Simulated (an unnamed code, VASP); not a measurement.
## One calculation of NaCl, two programs

```
CELL_PARAMETERS angstrom
0.00000 3.03184 3.03184
3.03184 0.00000 3.03184
3.03184 3.03184 0.00000
ATOMIC_POSITIONS crystal
Na 0.00000 0.00000 0.00000
Cl 0.50000 0.50000 0.50000
```

Alike in both runs: task single point; functional PBE; k mesh 6 × 6 × 6; occupations gaussian, width 0.1 eV; no spin polarisation.

|  | VASP | unnamed code |
| --- | --- | --- |
| version | VASP 6.6.1 | unnamed code |
| potentials or method | VASP PAW PBE potentials, release 64 (Na_pv, Cl) | scalar-relativistic, plane waves, PAW |
| plane-wave cutoff (eV) | 500 | 420 |
| valence electrons in the cell | 14 | 16 |

|  | VASP | unnamed code | unnamed code less VASP |
| --- | --- | --- | --- |
| gap on the k mesh at the Fermi level (eV) | 4.38 | 4.38 | +0.001 |
| least direct gap on the mesh (eV) | 4.38 | 4.38 | +0.001 |
| pressure (GPa) | -2.9 | -2.9 | +0.05 |

VASP's potentials hold 14 valence electrons a cell and the unnamed code's 16, so a difference there can come from the potentials and not from the codes.

Cost of the runs:

|  | VASP | unnamed code |
| --- | --- | --- |
| wall time | not given | 1.8 s |
| run on | 1 core | 1 thread |
| processor | Intel Xeon 8259CL | not recorded |
| launch command | `mpirun -np 1 vasp_std > vasp.out` | `dft run input.yaml --threads 1 --pin off --max-ram 1331MiB --backend cpu --events-out ev --progress --plain --runs-dir out` |

Each time is that of a single run on a host shared with other jobs, which can slow it. A run may also have computed things that aren't shown. The unnamed code was a development build. These times show the scale of the cost.
